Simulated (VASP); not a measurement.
A run of VASP 6.6.1:

The input INCAR:

```
SYSTEM = Cs
PREC     = Accurate       ! precision mode
ENCUT    = 500            ! plane-wave cutoff, eV
EDIFF    = 1E-6           ! SCF threshold, eV
ISMEAR   = -1             ! smearing method
SIGMA    = 0.1            ! smearing width, eV
LREAL    = .FALSE.        ! projectors in reciprocal space
LASPH    = .TRUE.         ! aspherical terms in the spheres
NELM     = 120            ! most SCF steps
ALGO     = Normal         ! electronic algorithm
ISIF     = 2              ! what is computed and relaxed
LWAVE    = .FALSE.        ! write WAVECAR
LCHARG   = .FALSE.        ! write CHGCAR
GGA      = PS             ! functional
NBANDS   = 16             ! bands
GGA_COMPAT= .FALSE.
```

File KPOINTS:

```
regular mesh
0
G
  4 4 12
  0 0 0
```

The input POSCAR:

```
Cs
1.0
    8.9460088928      0.0000000000      0.0000000000
    0.0000000000      8.9460088928      0.0000000000
    0.0000000000      4.4730044464      2.8325869488
Cs
2
Direct
    0.5000000000      0.5000000000      0.0000000000
    0.0000000000      0.0000000000      0.0000000000
```

Potentials or basis: VASP PAW PBE potentials, release 64 (Cs_sv).

The run is started by

```console
$ cat potpaw_PBE.64/Cs_sv/POTCAR > POTCAR
$ mpirun -np 1 vasp_std > vasp.out
```

Hardware: 1 thread of Intel(R) Xeon(R) Processor (Emerald Rapids) (shared host).

**Question.** Estimate the wall time of this run.

**Answer.** Run time: 4 min on 1 thread of Intel(R) Xeon(R) Processor (Emerald Rapids), on a shared host, peak memory 0.48 GiB. Counts: scf iterations 10, k points 51.
